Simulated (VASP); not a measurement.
Write the native input for VASP 6.6.1 that does the following.

```
Task                   : electric field gradients
Functional             : PBEsol
Potentials or basis    : VASP PAW PBE potentials, release 64 (V_sv, N)
Cutoff                 : 520 eV
k mesh                 : 14 × 14 × 14
Occupations            : fermi-dirac, width 0.08 eV
Spin                   : collinear spin, ferromagnetic start
Starting moments       : [1.5, 0.0] μB
Dipole correction      : no
Further INCAR settings : ALGO = Normal; EDIFF = 1e-08; NBANDS = 20
```

The structure of VN lies in POSCAR:

```
VN
1.0
    0.0000000000      2.0640000000      2.1052800000
    2.0640000000      0.0000000000      2.1052800000
    2.0640000000      2.0640000000      0.0000000000
V N
1 1
Direct
    0.0000000000      0.0000000000      0.0000000000
    0.5000000000      0.5000000000      0.5000000000
```

This cell differs from its parent crystal: zz strain of +2 %.

These files were run (other wordings do the same):

INCAR

```
SYSTEM = VN
PREC     = Accurate       ! precision mode
ENCUT    = 520            ! plane-wave cutoff, eV
EDIFF    = 1E-8           ! SCF threshold, eV
ISMEAR   = -1             ! smearing method
SIGMA    = 0.08           ! smearing width, eV
LREAL    = .FALSE.        ! projectors in reciprocal space
LASPH    = .TRUE.         ! aspherical terms in the spheres
NELM     = 200            ! most SCF steps
ALGO     = Normal         ! electronic algorithm
ISIF     = 2              ! what is computed and relaxed
LWAVE    = .FALSE.        ! write WAVECAR
LCHARG   = .FALSE.        ! write CHGCAR
ISPIN    = 2              ! spin polarisation
MAGMOM   = 1.5 0          ! initial moments
LORBIT   = 11             ! projections on sites
LMAXMIX  = 4              ! l up to which the mixer works
GGA      = PS             ! functional
LEFG     = .TRUE.       
NBANDS   = 20             ! bands
GGA_COMPAT= .FALSE.
```

KPOINTS

```
Automatic mesh
0
G
  14 14 14
  0 0 0
```

Potentials or basis: VASP PAW PBE potentials, release 64 (V_sv, N).

The run is started by

```sh
$ cat potpaw_PBE.64/V_sv/POTCAR potpaw_PBE.64/N/POTCAR > POTCAR
$ mpirun -np 1 vasp_std > vasp.out
```

It gave:

```yaml
Pressure: -17.0 GPa
Band_gap_on_the_k_mesh: zero (filled and empty bands overlap)
Net_moment: 0.00 μB per cell
Largest_electric_field_gradient_by_atom: V +15.0; N +6.1 V/Å²
Valence_electrons_inside_the_program's_atomic_spheres: V 11.63; N 3.72
```

Caveat: the cell differs from its parent crystal (zz strain of +2 %); the stress differs along the axes, from -22 to -15 GPa; the moments typed at the start vanished in this run; without QUAD_EFG the Cq values of the log hold for a quadrupole moment of 1 mb, not for the nuclei; the PAW data sets were made with another functional, which shifts forces and pressure a little.

It took 7.9 min on 1 thread of Oxide Virtual Turin-like Processor, on a shared host, peak memory 0.22 GiB.
